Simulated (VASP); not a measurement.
# WS2 (P6_3/mmc) in VASP: settings compared

Aim: see how the results for WS2 move with the level of theory and the settings. Levels: revPBE, PBE, PBEsol. Tasks: single point.

Everything below comes from runs of VASP 6.6.1. Logs are shortened: lines on timing, memory, paths and dates and some standing lists are left out, and cuts for length are marked.

### 1 The cell of the first run

Symmetry: P6_3/mmc, No. 194, hexagonal system. The conventional cell has a = 3.180 Å, b = 3.180 Å, c = 12.500 Å, α = 90.00°, β = 90.00°, γ = 120.00°. Within 3.2 Å of W (site symmetry -6m2) lie 6 S at 2.41 Å and 6 W at 3.18 Å. S (site symmetry 3m) has 3 W at 2.41 Å and 7 S at 3.12 to 3.18 Å within 3.2 Å.

### 2 Single point, revPBE

File INCAR:

```
SYSTEM = WS2
ALGO = Normal
EDIFF = 1E-6
ENCUT = 500
GGA = RE
GGA_COMPAT = .False.
ISIF = 2
ISMEAR = -1
LASPH = .True.
LCHARG = .True.
LELF = .True.
LREAL = .False.
LVHAR = .True.
LWAVE = .False.
NBANDS = 35
NELM = 120
PREC = Accurate
SIGMA = 0.1
```

File KPOINTS:

```
k-points
0
Gamma
  8 8 2
  0 0 0
```

File POSCAR:

```
WS2
1.0
    3.1800000000      0.0000000000      0.0000000000
   -1.5900000000      2.7539607840      0.0000000000
    0.0000000000      0.0000000000     12.5000000000
W S
2 4
Direct
    0.3333330000      0.6666670000      0.2500000000
    0.6666670000      0.3333330000      0.7500000000
    0.3333330000      0.6666670000      0.6250000000
    0.6666670000      0.3333330000      0.1250000000
    0.3333330000      0.6666670000      0.8750000000
    0.6666670000      0.3333330000      0.3750000000
```

Potentials or basis: VASP PAW PBE potentials, release 64 (W_sv, S).

On the command line:

```
$ cat potpaw_PBE.64/W_sv/POTCAR potpaw_PBE.64/S/POTCAR > POTCAR
$ mpirun -np 1 vasp_std > vasp.out
```

OUTCAR:

```text
SYSTEM = WS2
   EDIFF = 1E-6
   ENCUT = 500
   GGA = RE
   ISIF = 2
   ISMEAR = -1
   LASPH = .True.
   LREAL = .False.
   NELM = 120
   PREC = Accurate

 ion  position               nearest neighbor table
   1  0.333  0.667  0.250-   4 2.41   6 2.41   4 2.41   6 2.41   4 2.41   6 2.41
   2  0.667  0.333  0.750-   3 2.41   5 2.41   3 2.41   5 2.41   3 2.41   5 2.41
   3  0.333  0.667  0.625-   2 2.41   2 2.41   2 2.41
   4  0.667  0.333  0.125-   1 2.41   1 2.41   1 2.41
   5  0.333  0.667  0.875-   2 2.41   2 2.41   2 2.41
   6  0.667  0.333  0.375-   1 2.41   1 2.41   1 2.41

  LATTYP: Found a hexagonal cell.
 ALAT       =     3.1800000000
 C/A-ratio  =     3.9308176101

  Lattice vectors:

 A1 = (   3.1800000000,   0.0000000000,   0.0000000000)
 A2 = (  -1.5900000000,   2.7539607840,   0.0000000000)
 A3 = (   0.0000000000,   0.0000000000,  12.5000000000)

Analysis of symmetry for initial positions (statically):
=====================================================================
 Subroutine PRICEL returns:
 Original cell was already a primitive cell.

 Routine SETGRP: Setting up the symmetry group for a
 hexagonal supercell.

 Subroutine GETGRP returns: Found 24 space group operations
 (whereof 12 operations were pure point group operations)
 out of a pool of 24 trial point group operations.

The static configuration has the point symmetry D_3d.
 The point group associated with its full space group is D_6h.

Analysis of symmetry for dynamics (positions and initial velocities):
=====================================================================
 Subroutine PRICEL returns:
 Original cell was already a primitive cell.

 Routine SETGRP: Setting up the symmetry group for a
 hexagonal supercell.

 Subroutine GETGRP returns: Found 24 space group operations
 (whereof 12 operations were pure point group operations)
 out of a pool of 24 trial point group operations.

The dynamic configuration has the point symmetry D_3d.
 The point group associated with its full space group is D_6h.

 Subroutine INISYM returns: Found 24 space group operations
 (whereof 12 operations are pure point group operations),
 and found     1 'primitive' translations

----------------------------------------------------------------------------------------

                                     Primitive cell

  volume of cell :     109.4699

  direct lattice vectors                    reciprocal lattice vectors
     3.180000000  0.000000000  0.000000000     0.314465409  0.181556688  0.000000000
    -1.590000000  2.753960784  0.000000000     0.000000000  0.363113377  0.000000000
     0.000000000  0.000000000 12.500000000     0.000000000  0.000000000  0.080000000

  length of vectors
     3.180000000  3.180000000 12.500000000     0.363113377  0.363113377  0.080000000

  position of ions in fractional coordinates (direct lattice)
     0.333333000  0.666667000  0.250000000
     0.666667000  0.333333000  0.750000000
     0.333333000  0.666667000  0.625000000
     0.666667000  0.333333000  0.125000000
     0.333333000  0.666667000  0.875000000
     0.666667000  0.333333000  0.375000000

  ion indices of the primitive-cell ions
   primitive index   ion index
                 1           1
                 2           2
                 3           3
                 4           4
                 5           5
                 6           6

----------------------------------------------------------------------------------------

 KPOINTS: k-points

Automatic generation of k-mesh.
 Grid dimensions read from file:
 generate k-points for:    8    8    2

 Generating k-lattice:

  Cartesian coordinates                     Fractional coordinates (reciprocal lattice)
     0.039308176  0.022694586  0.000000000     0.125000000  0.000000000  0.000000000
     0.000000000  0.045389172  0.000000000     0.000000000  0.125000000  0.000000000
     0.000000000  0.000000000  0.040000000     0.000000000  0.000000000  0.500000000

  Length of vectors
     0.045389172  0.045389172  0.040000000

  Shift w.r.t. Gamma in fractional coordinates (k-lattice)
     0.000000000  0.000000000  0.000000000

 Subroutine IBZKPT returns following result:
 ===========================================

 Found     20 irreducible k-points:

 Following reciprocal coordinates:
            Coordinates               Weight
  0.000000  0.000000  0.000000      1.000000
  0.125000  0.000000  0.000000      6.000000
  0.250000  0.000000  0.000000      6.000000
  0.375000  0.000000  0.000000      6.000000
  0.500000  0.000000  0.000000      3.000000
  0.125000  0.125000  0.000000      6.000000
[... 12 lines left out ...]
  0.250000  0.250000  0.500000      6.000000
  0.375000  0.250000  0.500000      6.000000
   k-points           NKPTS =     20   k-points in BZ     NKDIM =     20   number of bands    NBANDS=     35
   number of dos      NEDOS =    301   number of ions     NIONS =      6
   total plane-waves  NPLWV =  55296
   dimension x,y,z NGX =    24 NGY =   24 NGZ =   96
   dimension x,y,z NGXF=    48 NGYF=   48 NGZF=  192
   ions per type =               2   4
   NGX,Y,Z   is equivalent  to a cutoff of  12.55, 12.55, 12.77 a.u.
   NGXF,Y,Z  is equivalent  to a cutoff of  25.09, 25.09, 25.54 a.u.
 SYSTEM =  WS2
   PREC   = accura    normal or accurate (medium, high low for compatibility)
   ISTART =      0    job   : 0-new  1-cont  2-samecut
   ICHARG =      2    charge: 1-file 2-atom 10-const
   ISPIN  =      1    spin polarized calculation?
   LNONCOLLINEAR =      F non collinear calculations
   LSORBIT =      F    spin-orbit coupling
   LASPH  =      T    aspherical Exc in radial PAW
   ENCUT  =  500.0 eV  36.75 Ry    6.06 a.u.   5.80  5.80 22.79*2*pi/ulx,y,z
   NELM   =    120;   NELMIN=  2; NELMDL= -5     # of ELM steps
   EDIFF  = 0.1E-05   stopping-criterion for ELM
   LREAL  =      F    real-space projection
   EDIFFG = 0.1E-04   stopping-criterion for IOM
   NSW    =      0    number of steps for IOM
   IBRION =     -1    ionic relax: 0-MD 1-quasi-New 2-CG
   NFREE  =      0    steps in history (QN), initial steepest desc. (CG)
   ISIF   =      2    stress and relaxation
   ISYM   =      2    0-nonsym 1-usesym 2-fastsym
   POTIM  = 0.5000    time-step for ionic-motion
   TEBEG  =    0.0;   TEEND  =   0.0 temperature during run
   PSTRESS=    0.0 pullay stress
   NELECT =      52.0000    total number of electrons
   NUPDOWN=      -1.0000    fix difference up-down
   EMIN   =  10.00;   EMAX   =-10.00  energy-range for DOS
   EFERMI =   0.00;   METHOD = LEGACY
   ISMEAR =    -1;   SIGMA  =   0.10  broadening in eV -4-tet -1-fermi 0-gaus
   EFERMI_NEDOS =   21; number of points for ismear=-14 and -15
   IALGO  =     38    algorithm
   IMIX   =      4    mixing-type and parameters
     AMIX     =   0.40;   BMIX     =  1.00
     AMIX_MAG =   1.60;   BMIX_MAG =  1.00
  volume/ion in A,a.u.               =      18.24       123.12
  Fermi-wavevector in a.u.,A,eV,Ry     =   1.277353  2.413847 22.199688  1.631631
  Thomas-Fermi vector in A             =   2.409958
   LORBIT       =      0    0 simple, 1 ext, 2 COOP (PROOUT), +10 PAW based schemes
   GGA     = RE    functional components
   LHFCALC =     F    Hartree Fock is set to
   AEXX    =    0.0000 exact exchange contribution
   IVDW    =     0    specifies the selected vdW correction
   LEPSILON=     F    determine dielectric tensor
   LRPA    =     F    only Hartree local field effects (RPA)
 non-spin polarized calculation
  energy-cutoff  :      500.00
  volume of cell :      109.47
 maximum number of plane-waves:      2798
 NGX is ok and might be reduce to    24

 number of electron      52.0000006 magnetization

 Free energy of the ion-electron system (eV)
  ---------------------------------------------------
  ext. energy  EPLUGINS =         0.00000000
  ---------------------------------------------------
  free energy    TOTEN  =       -45.10376045 eV

  energy without entropy =      -45.10351767  energy(sigma->0) =      -45.10363906

 E-fermi :   7.6638     XC(G=0): -10.6588

 val. band max:        7.1844324916   @ k =   0.0000   0.0000   0.0000
 cond. band min:       8.4263165070   @ k =   0.2500   0.1250   0.0000
 fundamental gap:      1.2418840154
 Fermi energy:         7.6637940186

 k-point     1 :       0.0000    0.0000    0.0000
  band No.  band energies     occupation
      1     -67.4652      2.00000
      2     -67.4652      2.00000
      3     -31.6990      2.00000
      4     -31.6990      2.00000
      5     -31.5528      2.00000
      6     -31.5528      2.00000
[... 27 lines left out ...]
     34       9.6936      0.00000
     35      11.8735      0.00000

 k-point     2 :       0.1250    0.0000    0.0000
  band No.  band energies     occupation
      1     -67.4628      2.00000
      2     -67.4627      2.00000
      3     -31.6900      2.00000
      4     -31.6899      2.00000
      5     -31.6029      2.00000
      6     -31.6029      2.00000
[... 27 lines left out ...]
     34       9.9317      0.00000
     35      12.9343      0.00000

 k-point     3 :       0.2500    0.0000    0.0000
  band No.  band energies     occupation
      1     -67.4568      2.00000
      2     -67.4568      2.00000
      3     -31.7220      2.00000
      4     -31.7220      2.00000
      5     -31.6681      2.00000
      6     -31.6681      2.00000
[... 27 lines left out ...]
     34      10.7772      0.00000
     35      14.0093      0.00000
[... 571 lines left out ...]
 k-point    19 :       0.2500    0.2500    0.5000
  band No.  band energies     occupation
      1     -67.4483      2.00000
      2     -67.4483      2.00000
      3     -31.8250      2.00000
      4     -31.8250      2.00000
      5     -31.6952      2.00000
      6     -31.6952      2.00000
[... 27 lines left out ...]
     34      11.7206      0.00000
     35      13.5905      0.00000

 k-point    20 :       0.3750    0.2500    0.5000
  band No.  band energies     occupation
      1     -67.4466      2.00000
      2     -67.4466      2.00000
      3     -31.8288      2.00000
      4     -31.8288      2.00000
      5     -31.7339      2.00000
      6     -31.7339      2.00000
[... 27 lines left out ...]
     34      11.8683      0.00000
     35      13.1750      0.00000

------------------------ aborting loop because EDIFF is reached ----------------------------------------

  FORCE on cell =-STRESS in cart. coord.  units (eV):
  Direction    XX          YY          ZZ          XY          YZ          ZX
  --------------------------------------------------------------------------------------
  -------------------------------------------------------------------------------------
  Total        2.3844921      2.3844921      3.7060272      0.0000000     -0.0000000     -0.0000000
  in kB       34.8988882     34.8988882     54.2405766      0.0000000     -0.0000000     -0.0000000
  external PRESSURE =      41.3461177 kB  Pullay stress =       0.0000000 kB

 VOLUME and BASIS-vectors are now :
 -----------------------------------------------------------------------------
  energy-cutoff  :      500.00
  volume of cell :      109.47
      direct lattice vectors                 reciprocal lattice vectors
     3.180000000  0.000000000  0.000000000     0.314465409  0.181556688  0.000000000
    -1.590000000  2.753960784  0.000000000     0.000000000  0.363113377  0.000000000
     0.000000000  0.000000000 12.500000000     0.000000000  0.000000000  0.080000000

 POSITION                                       TOTAL-FORCE (eV/Angst)
 -----------------------------------------------------------------------------------
     -0.00000      1.83597      3.12500         0.000000     -0.000000     -0.000000
      1.59000      0.91799      9.37500        -0.000000      0.000000     -0.000000
     -0.00000      1.83597      7.81250         0.000000     -0.000000     -0.179528
      1.59000      0.91799      1.56250        -0.000000      0.000000     -0.179528
     -0.00000      1.83597     10.93750        -0.000000     -0.000000      0.179528
      1.59000      0.91799      4.68750        -0.000000      0.000000      0.179528
 -----------------------------------------------------------------------------------
    total drift:                               -0.001079      0.000435     -0.000035

  FREE ENERGIE OF THE ION-ELECTRON SYSTEM (eV)
  ---------------------------------------------------
  free  energy   TOTEN  =       -45.1037604453 eV

  energy  without entropy=      -45.1035176681  energy(sigma->0) =      -45.10363906
```

Wall time 52 s (1 thread of Intel Xeon 8481C, shared host); peak memory 0.25 GiB.

Results:

```yaml
Free_energy: -45.1038 eV
Pressure: 4.1 GPa
Largest_force: 0.180 eV/Å
Band_gap_on_the_k_mesh: 1.24 eV (least direct gap 2.19 eV)
```

Forces in eV/Å, atoms in the order of the input:
```
W    0.000  0.000  0.000
W    0.000  0.000  0.000
S    0.000  0.000 -0.180
S    0.000  0.000 -0.180
S    0.000  0.000  0.180
S    0.000  0.000  0.180
```

Levels at points of the mesh, in eV from the valence-band top:
```tsv
k point	band 22	band 23	band 24	band 25	band 26	band 27	band 28	band 29	band 30	band 31
(0.00, 0.00, 0.00)	-2.25	-2.25	-1.58	-1.05	0.00	2.26	2.26	2.27	2.27	2.36
(0.50, 0.00, 0.00)	-2.71	-2.01	-1.85	-1.66	-1.50	2.23	2.27	2.61	2.81	3.19
(0.00, 0.00, 0.50)	-2.27	-2.27	-2.27	-0.30	-0.30	2.26	2.26	2.26	2.26	2.44
(0.50, 0.00, 0.50)	-2.81	-1.93	-1.93	-1.57	-1.57	2.25	2.25	2.72	2.72	3.47
```

Caveat: the cell stands under pressure; the PAW data sets were made with another functional, which shifts forces and pressure a little; spin-orbit coupling is left out, which moves the levels of the heavy elements; this functional lacks dispersion, which binds layers or chains, so the pressure and a relaxed spacing across them are unreliable.

### 3 Single point, PBE

File INCAR:

```
PREC = Accurate
ENCUT = 500
EDIFF = 1E-6
ISMEAR = -1
SIGMA = 0.1
LREAL = False
LASPH = True
NELM = 120
ALGO = Normal
ISIF = 2
LWAVE = False
LCHARG = False
GGA = PE
NBANDS = 35
GGA_COMPAT = False
```

File KPOINTS:

```
Automatic mesh
0
Gamma
  8 8 2
```

POSCAR is that of step 2.

Potentials or basis: VASP PAW PBE potentials, release 64 (W_sv, S).

On the command line:

```
$ cat potpaw_PBE.64/W_sv/POTCAR potpaw_PBE.64/S/POTCAR > POTCAR
$ mpirun -np 1 vasp_std > vasp.out
```

Wall time 48 s (1 thread of Intel Xeon 8481C, shared host); peak memory 0.24 GiB.

Results (log left out):

* Free energy: -47.2801 eV
* Pressure: 2.2 GPa
* Largest force: 0.132 eV/Å
* Band gap on the k mesh: 1.20 eV (least direct gap 2.19 eV)

Forces in eV/Å, atoms in the order of the input:
```
W    0.000  0.000  0.000
W    0.000  0.000  0.000
S    0.000  0.000 -0.132
S    0.000  0.000 -0.132
S    0.000  0.000  0.132
S    0.000  0.000  0.132
```

Stress tensor (GPa, compression positive):
```
1.62 0.00 0.00
0.00 1.62 0.00
0.00 0.00 3.47
```

Levels at points of the mesh, in eV from the valence-band top:
| k point | band 24 | band 25 | band 26 | band 27 | band 28 | band 29 |
| --- | --- | --- | --- | --- | --- | --- |
| (0.00, 0.00, 0.00) | -1.57 | -1.08 | 0.00 | 2.26 | 2.26 | 2.27 |
| (0.50, 0.00, 0.00) | -1.85 | -1.66 | -1.50 | 2.22 | 2.25 | 2.57 |
| (0.00, 0.00, 0.50) | -2.27 | -0.30 | -0.30 | 2.25 | 2.25 | 2.25 |
| (0.50, 0.00, 0.50) | -1.93 | -1.57 | -1.57 | 2.23 | 2.23 | 2.70 |

Caveat: spin-orbit coupling is left out, which moves the levels of the heavy elements; this functional lacks dispersion, which binds layers or chains, so the pressure and a relaxed spacing across them are unreliable.

### 4 Single point, PBEsol

Edit INCAR of step 3 so:

```diff
@@ -12,3 +12,3 @@
 LCHARG = False
-GGA = PE
+GGA = PS
 NBANDS = 35
```

KPOINTS is that of step 3.

POSCAR is that of step 3.

On the command line:

```
$ cat potpaw_PBE.64/W_sv/POTCAR potpaw_PBE.64/S/POTCAR > POTCAR
$ mpirun -np 1 vasp_std > vasp.out
```

It took 81 s on 1 thread of Intel Xeon 8481C, shared host; peak memory 0.24 GiB.

Results (log left out):

```yaml
Free_energy: -50.5294 eV
Pressure: -2.6 GPa
Largest_force: 0.133 eV/Å
Band_gap_on_the_k_mesh: 1.16 eV (least direct gap 2.18 eV)
```

Forces on the atoms (eV/Å):
```
W    0.000  0.000  0.000
W    0.000  0.000  0.000
S    0.000  0.000  0.133
S    0.000  0.000  0.133
S    0.000  0.000 -0.133
S    0.000  0.000 -0.133
```

Stress tensor (GPa, compression positive):
```
-3.42  0.00  0.00
 0.00 -3.42  0.00
 0.00  0.00 -0.96
```

Levels at points of the mesh, in eV from the valence-band top:
```tsv
k point	band 23	band 24	band 25	band 26	band 27	band 28	band 29	band 30
(0.00, 0.00, 0.00)	-2.25	-1.55	-1.12	0.00	2.25	2.25	2.26	2.26
(0.50, 0.00, 0.00)	-1.99	-1.82	-1.68	-1.51	2.20	2.24	2.54	2.78
(0.00, 0.00, 0.50)	-2.27	-2.27	-0.30	-0.30	2.25	2.25	2.25	2.25
(0.50, 0.00, 0.50)	-1.91	-1.91	-1.59	-1.59	2.22	2.22	2.68	2.68
```

Caveat: the PAW data sets were made with another functional, which shifts forces and pressure a little; spin-orbit coupling is left out, which moves the levels of the heavy elements; this functional lacks dispersion, which binds layers or chains, so the pressure and a relaxed spacing across them are unreliable. A k mesh can miss the band edges.

### 5 Overview

```tsv
level	gap on the mesh (eV)	pressure (GPa)	largest force (eV/Å)
revPBE	1.24	4.1	0.18
PBE	1.20	2.2	0.13
PBEsol	1.16	-2.6	0.13
```

Alike in all rows: task single point; potentials or basis VASP PAW PBE potentials, release 64 (W_sv, S); no spin polarisation; cell as given; k mesh 8 × 8 × 2; cutoff (eV) 500; smearing fermi-dirac 0.1 eV.

On the cell as given the gap runs from 1.16 eV (PBEsol) to 1.24 eV (revPBE). The pressure there spans -2.6 GPa (PBEsol) to 4.1 GPa (revPBE); a positive pressure means that this level wants a larger cell, a negative one a smaller.

Caveats: spin-orbit coupling is left out, which moves the levels of the heavy elements; this functional lacks dispersion, which binds layers or chains, so the pressure and a relaxed spacing across them are unreliable; the PAW data sets were made with another functional, which shifts forces and pressure a little (at least some runs); the cell stands under pressure (at least some runs).

Absolute energies hang on the potentials; compare differences alone.
